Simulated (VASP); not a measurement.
# CdSe in VASP: single point with LDA

Aim: the single point of CdSe with LDA.

Everything below comes from runs of VASP 6.6.1. Logs are shortened: lines on timing, memory, paths and dates and some standing lists are left out, and cuts for length are marked.

**1. The cell of the first run**

The cell holds a slab with vacuum, 24 atoms: a = 6.933 Å, b = 7.362 Å, c = 24.626 Å, α = 90.00°, β = 90.00°, γ = 90.00°.

**2. Single point, LDA**

File INCAR:

```
SYSTEM = CdSe
  PREC = Accurate
  ENCUT = 400
  EDIFF = 1E-6
  ISMEAR = 0
  SIGMA = 0.03
  LREAL = .FALSE.
  LASPH = .TRUE.
  NELM = 120
  ALGO = Normal
  ISIF = 2
  LWAVE = .FALSE.
  LCHARG = .FALSE.
  LDIPOL = .TRUE.
  IDIPOL = 3
  DIPOL = 0.5 0.5 0.500
  GGA = CA
  NBANDS = 126
  GGA_COMPAT = .FALSE.
  NELMDL = -8
```

File KPOINTS:

```
regular mesh
0
G
  3 3 1
  0 0 0
```

File POSCAR:

```
CdSe
1.0
    6.9326653239      0.0000000000      0.0000000000
    0.0000000000      7.3617795567      0.0000000000
    0.0000000000      0.0000000000     24.6258134943
Cd Se
12 12
Direct
   -0.0351450013      0.6113854517      0.3060116054
    0.4648549987      0.3886145483      0.3060116054
    0.0092480336      0.1711880461      0.3663018392
    0.5092480336      0.8288119539      0.3663018392
    0.0091338246      0.6686854170      0.4589149805
    0.5091338246      0.3313145830      0.4589149805
    0.0091343190      0.1686854314      0.5410850645
    0.5091343190      0.8313145686      0.5410850645
    0.0092491292      0.6711879012      0.6336982165
    0.5092491292      0.3288120988      0.6336982165
   -0.0351431371      0.1113848812      0.6939886020
    0.4648568629      0.8886151188      0.6939886020
    0.6225400149      0.6829370599      0.2766436149
    0.1225400149      0.3170629401      0.2766436149
    0.6308833510      0.1656276682      0.3715580611
    0.1308833510      0.8343723318      0.3715580611
    0.6323363608      0.6665406280      0.4548335245
    0.1323363608      0.3334593720      0.4548335245
    0.6323367198      0.1665406669      0.5451663122
    0.1323367198      0.8334593331      0.5451663122
    0.6308843954      0.6656278911      0.6284418383
    0.1308843954      0.3343721089      0.6284418383
    0.6225419902      0.1829377906      0.7233563409
    0.1225419902      0.8170622094      0.7233563409
```

Potentials or basis: VASP PAW LDA potentials, release 64 (Cd, Se).

On the command line:

```console
> cat potpaw_LDA.64/Cd/POTCAR potpaw_LDA.64/Se/POTCAR > POTCAR
> mpirun -np 1 vasp_std > vasp.out
```

OUTCAR:

```text
SYSTEM = CdSe
   PREC = Accurate
   ENCUT = 400
   EDIFF = 1E-6
   ISMEAR = 0
   LREAL = .FALSE.
   LASPH = .TRUE.
   NELM = 120
   ISIF = 2
   GGA = CA
   NELMDL = -8

 ion  position               nearest neighbor table
   1  0.965  0.611  0.306-  14 2.53  13 2.54  16 2.57   3 3.58
   2  0.465  0.389  0.306-  13 2.53  14 2.54  15 2.57   4 3.58
   3  0.009  0.171  0.366-  14 2.58  16 2.62  15 2.63  18 2.63   1 3.58
   4  0.509  0.829  0.366-  13 2.58  15 2.62  16 2.63  17 2.63   2 3.58
   5  0.009  0.669  0.459-  20 2.59  16 2.61  18 2.61  17 2.61
   6  0.509  0.331  0.459-  19 2.59  15 2.61  17 2.61  18 2.61
   7  0.009  0.169  0.541-  18 2.59  22 2.61  20 2.61  19 2.61
   8  0.509  0.831  0.541-  17 2.59  21 2.61  19 2.61  20 2.61
   9  0.009  0.671  0.634-  24 2.58  22 2.62  21 2.63  20 2.63  11 3.58
  10  0.509  0.329  0.634-  23 2.58  21 2.62  22 2.63  19 2.63  12 3.58
  11  0.965  0.111  0.694-  24 2.53  23 2.54  22 2.57   9 3.58
  12  0.465  0.889  0.694-  23 2.53  24 2.54  21 2.57  10 3.58
  13  0.623  0.683  0.277-   2 2.53   1 2.54   4 2.58
  14  0.123  0.317  0.277-   1 2.53   2 2.54   3 2.58
  15  0.631  0.166  0.372-   2 2.57   6 2.61   4 2.62   3 2.63
  16  0.131  0.834  0.372-   1 2.57   5 2.61   3 2.62   4 2.63
  17  0.632  0.667  0.455-   8 2.59   6 2.61   5 2.61   4 2.63
  18  0.132  0.333  0.455-   7 2.59   5 2.61   6 2.61   3 2.63
  19  0.632  0.167  0.545-   6 2.59   8 2.61   7 2.61  10 2.63
  20  0.132  0.833  0.545-   5 2.59   7 2.61   8 2.61   9 2.63
  21  0.631  0.666  0.628-  12 2.57   8 2.61  10 2.62   9 2.63
  22  0.131  0.334  0.628-  11 2.57   7 2.61   9 2.62  10 2.63
  23  0.623  0.183  0.723-  12 2.53  11 2.54  10 2.58
  24  0.123  0.817  0.723-  11 2.53  12 2.54   9 2.58

  LATTYP: Found a simple orthorhombic cell.
 ALAT       =     6.9326653239
 B/A-ratio  =     1.0618974395
 C/A-ratio  =     3.5521422633

  Lattice vectors:

 A1 = (   6.9326653239,   0.0000000000,   0.0000000000)
 A2 = (   0.0000000000,   7.3617795567,   0.0000000000)
 A3 = (   0.0000000000,   0.0000000000,  24.6258134943)

Analysis of symmetry for initial positions (statically):
=====================================================================
 Subroutine PRICEL returns:
 Original cell was already a primitive cell.

 Routine SETGRP: Setting up the symmetry group for a
 simple orthorhombic supercell.

 Subroutine GETGRP returns: Found  4 space group operations
 (whereof  1 operations were pure point group operations)
 out of a pool of  8 trial point group operations.

The static configuration has the point symmetry C_1 .
 The point group associated with its full space group is C_2v.

Analysis of symmetry for dynamics (positions and initial velocities):
=====================================================================
 Subroutine PRICEL returns:
 Original cell was already a primitive cell.

 Routine SETGRP: Setting up the symmetry group for a
 simple orthorhombic supercell.

 Subroutine GETGRP returns: Found  4 space group operations
 (whereof  1 operations were pure point group operations)
 out of a pool of  8 trial point group operations.

The dynamic configuration has the point symmetry C_1 .
 The point group associated with its full space group is C_2v.

 Subroutine INISYM returns: Found  4 space group operations
 (whereof  1 operations are pure point group operations),
 and found     1 'primitive' translations

----------------------------------------------------------------------------------------

                                     Primitive cell

  volume of cell :    1256.8216

  direct lattice vectors                    reciprocal lattice vectors
     6.932665324  0.000000000  0.000000000     0.144244667  0.000000000  0.000000000
     0.000000000  7.361779557  0.000000000     0.000000000  0.135836722  0.000000000
     0.000000000  0.000000000 24.625813494     0.000000000  0.000000000  0.040607796

  length of vectors
     6.932665324  7.361779557 24.625813494     0.144244667  0.135836722  0.040607796

  position of ions in fractional coordinates (direct lattice)
     0.964854999  0.611385452  0.306011605
     0.464854999  0.388614548  0.306011605
     0.009248034  0.171188046  0.366301839
     0.509248034  0.828811954  0.366301839
     0.009133825  0.668685417  0.458914980
     0.509133825  0.331314583  0.458914980
[... 16 lines left out ...]
     0.622541990  0.182937791  0.723356341
     0.122541990  0.817062209  0.723356341

  ion indices of the primitive-cell ions
   primitive index   ion index
                 1           1
                 2           2
                 3           3
                 4           4
                 5           5
                 6           6
[... 16 lines left out ...]
                23          23
                24          24

----------------------------------------------------------------------------------------

 KPOINTS: regular mesh

Automatic generation of k-mesh.
 Grid dimensions read from file:
 generate k-points for:    3    3    1

 Generating k-lattice:

  Cartesian coordinates                     Fractional coordinates (reciprocal lattice)
     0.048081556  0.000000000  0.000000000     0.333333333  0.000000000  0.000000000
     0.000000000  0.045278907  0.000000000     0.000000000  0.333333333  0.000000000
     0.000000000  0.000000000  0.040607796     0.000000000  0.000000000  1.000000000

  Length of vectors
     0.048081556  0.045278907  0.040607796

  Shift w.r.t. Gamma in fractional coordinates (k-lattice)
     0.000000000  0.000000000  0.000000000

 Subroutine IBZKPT returns following result:
 ===========================================

 Found      4 irreducible k-points:

 Following reciprocal coordinates:
            Coordinates               Weight
  0.000000  0.000000  0.000000      1.000000
  0.333333  0.000000  0.000000      2.000000
  0.000000  0.333333  0.000000      2.000000
  0.333333  0.333333  0.000000      4.000000
   k-points           NKPTS =      4   k-points in BZ     NKDIM =      4   number of bands    NBANDS=    126
   number of dos      NEDOS =    301   number of ions     NIONS =     24
   total plane-waves  NPLWV = 373248
   dimension x,y,z NGX =    48 NGY =   48 NGZ =  162
   dimension x,y,z NGXF=    96 NGYF=   96 NGZF=  324
   ions per type =              12  12
   NGX,Y,Z   is equivalent  to a cutoff of  11.51, 10.84, 10.94 a.u.
   NGXF,Y,Z  is equivalent  to a cutoff of  23.02, 21.68, 21.87 a.u.
 SYSTEM =  CdSe
   PREC   = accura    normal or accurate (medium, high low for compatibility)
   ISTART =      0    job   : 0-new  1-cont  2-samecut
   ICHARG =      2    charge: 1-file 2-atom 10-const
   ISPIN  =      1    spin polarized calculation?
   LNONCOLLINEAR =      F non collinear calculations
   LSORBIT =      F    spin-orbit coupling
   LASPH  =      T    aspherical Exc in radial PAW
   ENCUT  =  400.0 eV  29.40 Ry    5.42 a.u.  11.31 12.01 40.16*2*pi/ulx,y,z
   NELM   =    120;   NELMIN=  2; NELMDL= -8     # of ELM steps
   EDIFF  = 0.1E-05   stopping-criterion for ELM
   LREAL  =      F    real-space projection
   EDIFFG = 0.1E-04   stopping-criterion for IOM
   NSW    =      0    number of steps for IOM
   IBRION =     -1    ionic relax: 0-MD 1-quasi-New 2-CG
   NFREE  =      0    steps in history (QN), initial steepest desc. (CG)
   ISIF   =      2    stress and relaxation
   ISYM   =      2    0-nonsym 1-usesym 2-fastsym
   POTIM  = 0.5000    time-step for ionic-motion
   TEBEG  =    0.0;   TEEND  =   0.0 temperature during run
   PSTRESS=    0.0 pullay stress
   NELECT =     216.0000    total number of electrons
   NUPDOWN=      -1.0000    fix difference up-down
   EMIN   =  10.00;   EMAX   =-10.00  energy-range for DOS
   EFERMI =   0.00;   METHOD = LEGACY
   ISMEAR =     0;   SIGMA  =   0.03  broadening in eV -4-tet -1-fermi 0-gaus
   EFERMI_NEDOS =   21; number of points for ismear=-14 and -15
   IALGO  =     38    algorithm
   IMIX   =      4    mixing-type and parameters
     AMIX     =   0.40;   BMIX     =  1.00
     AMIX_MAG =   1.60;   BMIX_MAG =  1.00
  volume/ion in A,a.u.               =      52.37       353.39
  Fermi-wavevector in a.u.,A,eV,Ry     =   0.910196  1.720021 11.271836  0.828457
  Thomas-Fermi vector in A             =   2.034330
   LORBIT       =      0    0 simple, 1 ext, 2 COOP (PROOUT), +10 PAW based schemes
   GGA     = CA    functional components
   LHFCALC =     F    Hartree Fock is set to
   AEXX    =    0.0000 exact exchange contribution
   IVDW    =     0    specifies the selected vdW correction
   LEPSILON=     F    determine dielectric tensor
   LRPA    =     F    only Hartree local field effects (RPA)
 non-spin polarized calculation
 Gauss-broadening in eV      SIGMA  =   0.03
  energy-cutoff  :      400.00
  volume of cell :     1256.82
 maximum number of plane-waves:     22859
 NGX is ok and might be reduce to    48
   NGX = 23   NGY = 25   NGZ = 81

 dipolmoment           0.000000      0.000000     -0.000000 electrons x Angstroem

 number of electron     215.9999990 magnetization

 dipolmoment           0.000000      0.000000      0.000418 electrons x Angstroem

 Free energy of the ion-electron system (eV)
  ---------------------------------------------------
  ext. energy  EPLUGINS =         0.00000000
  ---------------------------------------------------
  free energy    TOTEN  =       -78.54597700 eV

  energy without entropy =      -78.54597700  energy(sigma->0) =      -78.54597700

 E-fermi :  -2.1640     XC(G=0):  -5.3769

 val. band max:       -2.3309307342   @ k =   0.0000   0.0000   0.0000
 cond. band min:      -1.1056093743   @ k =   0.0000   0.0000   0.0000
 fundamental gap:      1.2253213599
 Fermi energy:        -2.1640055666

 k-point     1 :       0.0000    0.0000    0.0000
  band No.  band energies     occupation
      1     -14.9923      2.00000
      2     -14.8426      2.00000
      3     -14.6399      2.00000
      4     -14.6167      2.00000
      5     -14.6116      2.00000
      6     -14.5432      2.00000
[... 112 lines left out ...]
    119       1.8271      0.00000
[... 368 lines left out ...]
    119       1.4178      0.00000
    120       1.5849      0.00000
 [bands above 120 left out]

------------------------ aborting loop because EDIFF is reached ----------------------------------------

 vacuum level on the upper side and lower side of the slab       (xc-potential included)        -0.128        -0.129

  FORCE on cell =-STRESS in cart. coord.  units (eV):
  Direction    XX          YY          ZZ          XY          YZ          ZX
  --------------------------------------------------------------------------------------
  -------------------------------------------------------------------------------------
  Total       -1.2847314     -1.6597910     -0.3007724      0.0000000      0.0000000      0.0000000
  in kB       -1.6377564     -2.1158767     -0.3834201      0.0000000      0.0000000      0.0000000
  external PRESSURE =      -1.3790178 kB  Pullay stress =       0.0000000 kB

 VOLUME and BASIS-vectors are now :
 -----------------------------------------------------------------------------
  energy-cutoff  :      400.00
  volume of cell :     1256.82
      direct lattice vectors                 reciprocal lattice vectors
     6.932665324  0.000000000  0.000000000     0.144244667  0.000000000  0.000000000
     0.000000000  7.361779557  0.000000000     0.000000000  0.135836722  0.000000000
     0.000000000  0.000000000 24.625813494     0.000000000  0.000000000  0.040607796

 POSITION                                       TOTAL-FORCE (eV/Angst)
 -----------------------------------------------------------------------------------
      6.68902      4.50088      7.53578        -0.023985      0.001450     -0.012178
      3.22268      2.86089      7.53578        -0.023985     -0.001450     -0.012178
      0.06411      1.26025      9.02048        -0.000749     -0.019544      0.006653
      3.53045      6.10153      9.02048        -0.000749      0.019544      0.006653
      0.06332      4.92271     11.30115         0.004497     -0.007860      0.013198
      3.52965      2.43906     11.30115         0.004497      0.007860      0.013198
[... 16 lines left out ...]
      4.31588      1.34675     17.81324         0.010825      0.024380      0.054367
      0.84954      6.01503     17.81324         0.010825     -0.024380      0.054367
 -----------------------------------------------------------------------------------
    total drift:                               -0.023591     -0.003824      0.047633

  FREE ENERGIE OF THE ION-ELECTRON SYSTEM (eV)
  ---------------------------------------------------
  free  energy   TOTEN  =       -78.5459770021 eV

  energy  without entropy=      -78.5459770021  energy(sigma->0) =      -78.54597700

 vacuum level on the upper side and lower side of the slab         3.460         3.459
```

It took 27 min on 1 thread of Intel Xeon 8259CL, shared host; peak memory 0.7 GiB.

What came out:

```
Free energy            : -78.5460 eV
Largest force          : 0.061 eV/Å
Band gap on the k mesh : 1.23 eV
```

Forces on the atoms (eV/Å):
```
Cd  -0.024  0.001 -0.012
Cd  -0.024 -0.001 -0.012
Cd  -0.001 -0.020  0.007
Cd  -0.001  0.020  0.007
Cd   0.004 -0.008  0.013
Cd   0.004  0.008  0.013
Cd   0.004 -0.008 -0.013
Cd   0.004  0.008 -0.013
Cd  -0.001 -0.020 -0.007
Cd  -0.001  0.020 -0.007
Cd  -0.024  0.001  0.012
Cd  -0.024 -0.001  0.012
Se   0.011  0.024 -0.054
Se   0.011 -0.024 -0.054
Se   0.023 -0.022 -0.001
Se   0.023  0.022 -0.001
Se  -0.013  0.005 -0.010
Se  -0.013 -0.005 -0.010
Se  -0.013  0.005  0.010
Se  -0.013 -0.005  0.010
Se   0.023 -0.022  0.001
Se   0.023  0.022  0.001
Se   0.011  0.024  0.054
Se   0.011 -0.024  0.054
```

Levels at points of the mesh, in eV from the valence-band top:
```tsv
k point	band 104	band 105	band 106	band 107	band 108	band 109	band 110	band 111	band 112	band 113
(0.00, 0.00, 0.00)	-0.42	-0.30	-0.13	-0.01	0.00	1.23	2.19	2.61	3.21	3.28
```
